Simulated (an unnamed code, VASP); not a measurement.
# H2CO2: VASP beside the unnamed code

```
CELL_PARAMETERS angstrom
7.95811 0.00000 0.00000
0.00000 7.95811 0.00000
0.00000 0.00000 7.95811
ATOMIC_POSITIONS crystal
O 0.13789 0.50956 0.20011
O 0.93111 0.60212 0.02754
O 0.56120 0.48559 0.70353
O 0.75363 0.62609 0.54608
O 0.46360 0.04718 0.59021
O 0.38086 0.02555 0.31694
O 0.03721 0.01711 0.33563
O 0.95651 0.19685 0.12666
O 0.99435 0.81270 0.70499
O 0.19135 0.67446 0.54910
O 0.73909 0.87267 0.00225
O 0.50317 0.74975 0.89667
O 0.90489 0.22153 0.74250
O 0.18330 0.18452 0.69763
O 0.49979 0.50874 0.22930
O 0.37794 0.33867 0.03200
C 0.00059 0.59693 0.16543
C 0.66709 0.50225 0.57809
C 0.47185 0.98760 0.43536
C 0.92660 0.10037 0.24119
C 0.15145 0.76959 0.66257
C 0.58063 0.87096 0.95341
C 0.05092 0.25584 0.66784
C 0.50111 0.39332 0.10482
H 0.17839 0.43944 0.10363
H 0.95687 0.66565 0.27804
H 0.55558 0.59105 0.77411
H 0.66893 0.38753 0.50003
H 0.36237 0.12089 0.60883
H 0.57704 0.89727 0.42420
H 0.15672 0.04249 0.30611
H 0.79759 0.06995 0.28401
H 0.91153 0.74724 0.63760
H 0.24298 0.83206 0.74645
H 0.79661 0.75827 0.99733
H 0.52101 0.99544 0.96924
H 0.92279 0.13195 0.82602
H 0.03696 0.35926 0.57615
H 0.38280 0.54411 0.25240
H 0.63231 0.35454 0.07593
```

Alike in both runs: functional PBE; dispersion D3(BJ); k mesh 1 × 1 × 1; occupations fermi-dirac, width 0.02 eV; no spin polarisation.

The unnamed code relaxed the structure, and its values are those at the end. VASP's run is a single point on that final structure, the one shown.

|  | VASP | unnamed code |
| --- | --- | --- |
| version | VASP 6.6.1 | unnamed code |
| potentials or method | VASP PAW PBE potentials, release 64 (O, C, H) | scalar-relativistic, plane waves, PAW |
| plane-wave cutoff (eV) | 520 | 420 |
| valence electrons in the cell | 144 | 144 |

```tsv
	VASP	unnamed code	unnamed code less VASP
rms of the force components (eV/Å)	0.140	0.088	-0.0525
```

One of these differences is far larger than is usual between the two programs; its cause wasn't traced.

Noted on VASP's run: the standard files for N, O and F lose accuracy on very short bonds.

Run times:

|  | VASP | unnamed code |
| --- | --- | --- |
| wall time | not given | 58 s |
| run on | 1 core | 1 thread |
| processor | Intel Xeon Platinum 8259CL (Skylake/Cascade Lake) | Arm Neoverse V2 |
| launch command | `mpirun -np 1 vasp_gam > vasp.out` | `dft run input.yaml --threads 1 --pin off --max-ram 3072MiB --backend cpu --events-out ev --progress --plain --runs-dir out` |

Each time is that of a single run on a host shared with other jobs, which can slow it. The unnamed code's time covers its whole relaxation, of 16 steps. The unnamed code was a development build.
